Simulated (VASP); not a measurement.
# PtCl5 (P-1) in VASP: single point with PBE

Aim: the single point of PtCl5 with PBE.

Program: VASP 6.6.1. These are calculated values, not measurements. Logs are shortened: lines on timing, memory, paths and dates and some standing lists are left out, and cuts for length are marked.

### Step 1. The cell of the first run

The typed cell holds 12 atoms: a = 6.096 Å, b = 6.634 Å, c = 9.043 Å, α = 108.84°, β = 90.89°, γ = 116.16°.

### Step 2. Single point, PBE

File POSCAR:

```
PtCl5
1.0
    6.0963480000      0.0000000000      0.0000000000
   -2.9248300000      5.9545390000      0.0000000000
   -0.1404700000     -3.3225660000      8.4095620000
Pt Cl
2 10
Direct
    0.8934400000      0.7774500000      0.2763500000
    0.1065600000      0.2225500000      0.7236500000
    0.2479000000      0.1873100000      0.4551500000
    0.7521000000      0.8126900000      0.5448500000
    0.1232900000      0.6182700000      0.3525500000
    0.8767100000      0.3817300000      0.6474500000
    0.6925700000      0.9943200000      0.2518300000
    0.3074300000      0.0056800000      0.7481700000
    0.5458400000      0.4155700000      0.1663700000
    0.4541600000      0.5844300000      0.8336300000
    0.0778500000      0.8150500000      0.0636900000
    0.9221500000      0.1849500000      0.9363100000
```

File INCAR.step1:

```
SYSTEM = PtCl5
PREC = Accurate
ENCUT = 520
EDIFF = 1E-6
ISMEAR = -1
SIGMA = 0.0203
LREAL = .False.
LASPH = .True.
NELM = 80
ALGO = Normal
ISIF = 2
LWAVE = .False.
LCHARG = .True.
LMAXMIX = 4
GGA = PE
NBANDS = 57
```

File KPOINTS.step1:

```
Automatic mesh
0
Gamma
  4 3 2
  0.5 0.5 0
```

File INCAR.step2:

```
SYSTEM = PtCl5
PREC = Accurate
ENCUT = 520
EDIFF = 1E-6
ISMEAR = 0
SIGMA = 0.0203
LREAL = .False.
LASPH = .True.
NELM = 80
ALGO = Normal
ISIF = 2
LWAVE = .False.
LCHARG = .False.
LMAXMIX = 4
GGA = PE
LORBIT = 11
NEDOS = 2001
ICHARG = 11
```

File KPOINTS.step2:

```
regular mesh
0
Gamma
  6 5 3
  0 0 0
```

Potentials or basis: VASP PAW PBE potentials, release 64 (Pt, Cl).

Launch:

```console
> cat potpaw_PBE.64/Pt/POTCAR potpaw_PBE.64/Cl/POTCAR > POTCAR
> cp INCAR.step1 INCAR
> cp KPOINTS.step1 KPOINTS
> mpirun -np 1 vasp_std > vasp.out
> cp INCAR.step2 INCAR
> cp KPOINTS.step2 KPOINTS
> mpirun -np 1 vasp_std > vasp.out
```

OUTCAR:

```text
SYSTEM = PtCl5
   PREC = Accurate
   ENCUT = 520
   EDIFF = 1E-6
   ISMEAR = 0
   LREAL = .False.
   LASPH = .True.
   NELM = 80
   ISIF = 2
   GGA = PE
   LORBIT = 11
   ICHARG = 11

 ion  position               nearest neighbor table
   1  0.893  0.777  0.276-   9 2.27  11 2.27   5 2.30   7 2.32   3 2.56   4 2.56
   2  0.107  0.223  0.724-  10 2.27  12 2.27   6 2.30   8 2.32   4 2.56   3 2.56
   3  0.248  0.187  0.455-   1 2.56   2 2.56
   4  0.752  0.813  0.545-   2 2.56   1 2.56
   5  0.123  0.618  0.353-   1 2.30
   6  0.877  0.382  0.647-   2 2.30
   7  0.693  0.994  0.252-   1 2.32
   8  0.307  0.006  0.748-   2 2.32
   9  0.546  0.416  0.166-   1 2.27
  10  0.454  0.584  0.834-   2 2.27
  11  0.078  0.815  0.064-   1 2.27
  12  0.922  0.185  0.936-   2 2.27

  LATTYP: Found a triclinic cell.
 ALAT       =     6.6340911383
 B/A-ratio  =     1.0169418770
 C/A-ratio  =     1.6320853904
 COS(alpha) =     0.0122547893
 COS(beta)  =     0.5179491848
 COS(gamma) =     0.5849476611

  Lattice vectors:

 A1 = (  -2.9248300000,   5.9545390000,   0.0000000000)
 A2 = (   3.1715180000,   5.9545390000,   0.0000000000)
 A3 = (  -5.9558780000,   3.3225660000,  -8.4095620000)

Analysis of symmetry for initial positions (statically):
=====================================================================
 Subroutine PRICEL returns:
 Original cell was already a primitive cell.

 Routine SETGRP: Setting up the symmetry group for a
 triclinic supercell.

 Subroutine GETGRP returns: Found  2 space group operations
 (whereof  2 operations were pure point group operations)
 out of a pool of  2 trial point group operations.

The static configuration has the point symmetry S_2 .

Analysis of symmetry for dynamics (positions and initial velocities):
=====================================================================
 Subroutine PRICEL returns:
 Original cell was already a primitive cell.

 Routine SETGRP: Setting up the symmetry group for a
 triclinic supercell.

 Subroutine GETGRP returns: Found  2 space group operations
 (whereof  2 operations were pure point group operations)
 out of a pool of  2 trial point group operations.

The dynamic configuration has the point symmetry S_2 .

 Subroutine INISYM returns: Found  2 space group operations
 (whereof  2 operations are pure point group operations),
 and found     1 'primitive' translations

----------------------------------------------------------------------------------------

                                     Primitive cell

  volume of cell :     305.2750

  direct lattice vectors                    reciprocal lattice vectors
     6.096348000  0.000000000  0.000000000     0.164032631  0.080571739  0.034573332
    -2.924830000  5.954539000  0.000000000     0.000000000  0.167939113  0.066351706
    -0.140470000 -3.322566000  8.409562000     0.000000000  0.000000000  0.118912257

  length of vectors
     6.096348000  6.634091138  9.043224518     0.185994151  0.180571578  0.118912257

  position of ions in fractional coordinates (direct lattice)
     0.893440000  0.777450000  0.276350000
     0.106560000  0.222550000  0.723650000
     0.247900000  0.187310000  0.455150000
     0.752100000  0.812690000  0.544850000
     0.123290000  0.618270000  0.352550000
     0.876710000  0.381730000  0.647450000
     0.692570000  0.994320000  0.251830000
     0.307430000  0.005680000  0.748170000
     0.545840000  0.415570000  0.166370000
     0.454160000  0.584430000  0.833630000
     0.077850000  0.815050000  0.063690000
     0.922150000  0.184950000  0.936310000

  ion indices of the primitive-cell ions
   primitive index   ion index
                 1           1
                 2           2
                 3           3
                 4           4
                 5           5
[... 22 lines left out ...]

  Length of vectors
     0.030999025  0.036114316  0.039637419

  Shift w.r.t. Gamma in fractional coordinates (k-lattice)
     0.000000000  0.000000000  0.000000000

 Subroutine IBZKPT returns following result:
 ===========================================

 Found     46 irreducible k-points:

 Following reciprocal coordinates:
            Coordinates               Weight
  0.000000  0.000000  0.000000      1.000000
  0.166667 -0.000000 -0.000000      2.000000
  0.333333  0.000000 -0.000000      2.000000
  0.500000 -0.000000 -0.000000      1.000000
  0.000000  0.200000 -0.000000      2.000000
  0.166667  0.200000 -0.000000      2.000000
[... 16 lines left out ...]
  0.000000  0.200000  0.333333      2.000000
  0.166667  0.200000  0.333333      2.000000
 [... further k-points ...]
   k-points           NKPTS =     46   k-points in BZ     NKDIM =     46   number of bands    NBANDS=     54
   number of dos      NEDOS =   2001   number of ions     NIONS =     12
   total plane-waves  NPLWV = 168000
   dimension x,y,z NGX =    48 NGY =   50 NGZ =   70
   dimension x,y,z NGXF=    96 NGYF=  100 NGZF=  140
   ions per type =               2  10
   NGX,Y,Z   is equivalent  to a cutoff of  13.09, 12.53, 12.87 a.u.
   NGXF,Y,Z  is equivalent  to a cutoff of  26.18, 25.06, 25.74 a.u.
 SYSTEM =  PtCl5
   PREC   = accura    normal or accurate (medium, high low for compatibility)
   ISTART =      0    job   : 0-new  1-cont  2-samecut
   ICHARG =     11    charge: 1-file 2-atom 10-const
   ISPIN  =      1    spin polarized calculation?
   LNONCOLLINEAR =      F non collinear calculations
   LSORBIT =      F    spin-orbit coupling
   LASPH  =      T    aspherical Exc in radial PAW
   ENCUT  =  520.0 eV  38.22 Ry    6.18 a.u.  11.34 12.34 16.81*2*pi/ulx,y,z
   NELM   =     80;   NELMIN=  2; NELMDL=  0     # of ELM steps
   EDIFF  = 0.1E-05   stopping-criterion for ELM
   LREAL  =      F    real-space projection
   EDIFFG = 0.1E-04   stopping-criterion for IOM
   NSW    =      0    number of steps for IOM
   IBRION =     -1    ionic relax: 0-MD 1-quasi-New 2-CG
   NFREE  =      0    steps in history (QN), initial steepest desc. (CG)
   ISIF   =      2    stress and relaxation
   ISYM   =      2    0-nonsym 1-usesym 2-fastsym
   POTIM  = 0.5000    time-step for ionic-motion
   TEBEG  =    0.0;   TEEND  =   0.0 temperature during run
   PSTRESS=    0.0 pullay stress
   NELECT =      90.0000    total number of electrons
   NUPDOWN=      -1.0000    fix difference up-down
   EMIN   =  10.00;   EMAX   =-10.00  energy-range for DOS
   EFERMI =   0.00;   METHOD = LEGACY
   ISMEAR =     0;   SIGMA  =   0.02  broadening in eV -4-tet -1-fermi 0-gaus
   EFERMI_NEDOS =   21; number of points for ismear=-14 and -15
   IALGO  =     38    algorithm
   IMIX   =      4    mixing-type and parameters
     AMIX     =   0.40;   BMIX     =  1.00
     AMIX_MAG =   1.60;   BMIX_MAG =  1.00
  volume/ion in A,a.u.               =      25.44       171.67
  Fermi-wavevector in a.u.,A,eV,Ry     =   1.089579  2.059005 16.152586  1.187182
  Thomas-Fermi vector in A             =   2.225785
   LORBIT       =     11    0 simple, 1 ext, 2 COOP (PROOUT), +10 PAW based schemes
   GGA     = PE    functional components
   LHFCALC =     F    Hartree Fock is set to
   AEXX    =    0.0000 exact exchange contribution
   IVDW    =     0    specifies the selected vdW correction
   LEPSILON=     F    determine dielectric tensor
   LRPA    =     F    only Hartree local field effects (RPA)
 non-spin polarized calculation
 Gauss-broadening in eV      SIGMA  =   0.02
  energy-cutoff  :      520.00
  volume of cell :      305.28
 maximum number of plane-waves:      8254
 NGX is ok and might be reduce to    48

 number of electron      89.9999994 magnetization

 Free energy of the ion-electron system (eV)
  ---------------------------------------------------
  ext. energy  EPLUGINS =         0.00000000
  ---------------------------------------------------
  free energy    TOTEN  =       -33.01634603 eV

  energy without entropy =      -33.01263218  energy(sigma->0) =      -33.01448910

 E-fermi :   0.7518     XC(G=0):  -8.6031

 val. band max:        0.7517102845   @ k =   0.1667  -0.2000   0.3333
 cond. band min:       0.7583948551   @ k =   0.3333   0.0000   0.3333
 fundamental gap:      0.0066845707
 Fermi energy:         0.7517729229

 k-point     1 :       0.0000    0.0000    0.0000
  band No.  band energies     occupation
      1     -14.1841      2.00000
      2     -13.5288      2.00000
      3     -13.3587      2.00000
      4     -13.3402      2.00000
      5     -13.1684      2.00000
      6     -13.1523      2.00000
[... 1357 lines left out ...]
     53       9.1241      0.00000
     54       9.4368      0.00000

 [... further k-points ...]

------------------------ aborting loop because EDIFF is reached ----------------------------------------

  FORCE on cell =-STRESS in cart. coord.  units (eV):
  Direction    XX          YY          ZZ          XY          YZ          ZX
  --------------------------------------------------------------------------------------
  -------------------------------------------------------------------------------------
  Total       -0.8667265     -1.6407951     -3.3911099     -0.9907946     -0.4576818      0.4263275
  in kB       -4.5488475     -8.6113980    -17.7975893     -5.1999954     -2.4020549      2.2374982
  external PRESSURE =     -10.3192783 kB  Pullay stress =       0.0000000 kB

 VOLUME and BASIS-vectors are now :
 -----------------------------------------------------------------------------
  energy-cutoff  :      520.00
  volume of cell :      305.28
      direct lattice vectors                 reciprocal lattice vectors
     6.096348000  0.000000000  0.000000000     0.164032631  0.080571739  0.034573332
    -2.924830000  5.954539000  0.000000000     0.000000000  0.167939113  0.066351706
    -0.140470000 -3.322566000  8.409562000     0.000000000  0.000000000  0.118912257

 POSITION                                       TOTAL-FORCE (eV/Angst)
 -----------------------------------------------------------------------------------
      3.13399      3.71117      2.32398        -0.101824      0.878329      2.251131
     -0.10295     -1.07919      6.08558         0.101824     -0.878329     -2.251131
      0.89950     -0.39692      3.82761        -0.307215     -0.403878      0.126705
      2.13155      3.02889      4.58195         0.307215      0.403878     -0.126705
     -1.10624      2.51014      2.96479        -0.169202     -0.021521     -0.336370
      4.13729      0.12183      5.44477         0.169202      0.021521      0.336370
      1.27856      5.08400      2.11778         0.175610     -0.240329     -0.244557
      1.75249     -2.45202      6.29178        -0.175610      0.240329      0.244557
      2.08879      1.92175      1.39910         0.176419      0.075076     -0.267084
      0.94226      0.71022      7.01046        -0.176419     -0.075076      0.267084
     -1.91823      4.64163      0.53561        -0.099953     -0.227572     -0.100324
      4.94928     -2.00966      7.87396         0.099953      0.227572      0.100324
 -----------------------------------------------------------------------------------
    total drift:                                0.000000     -0.000000      0.000000

  FREE ENERGIE OF THE ION-ELECTRON SYSTEM (eV)
  ---------------------------------------------------
  free  energy   TOTEN  =       -33.0163460268 eV

  energy  without entropy=      -33.0126321762  energy(sigma->0) =      -33.01448910

 total charge

# of ion       s       p       d       tot
------------------------------------------
    1        0.623   0.688   7.795   9.106
    2        0.623   0.688   7.795   9.106
    3        1.616   3.400   0.000   5.016
    4        1.616   3.400   0.000   5.016
    5        1.617   3.402   0.000   5.019
    6        1.617   3.402   0.000   5.019
    7        1.617   3.400   0.000   5.017
    8        1.617   3.400   0.000   5.017
    9        1.616   3.416   0.000   5.032
   10        1.616   3.416   0.000   5.032
   11        1.617   3.406   0.000   5.022
   12        1.617   3.406   0.000   5.022
--------------------------------------------------
tot         17.411  35.425  15.590  68.425
```

Wall time 19 min (1 thread of Intel Xeon (Emerald Rapids), shared host); peak memory 0.74 GiB.

What came out:

| Property | Result |
| --- | --- |
| Valence electrons inside the program's atomic spheres | Pt 9.11; Cl 5.02, 5.03 (each value once) |

Caveat: the k points lie up to 0.37 Å⁻¹ apart; spin-orbit coupling is left out, which moves the levels of the heavy elements.
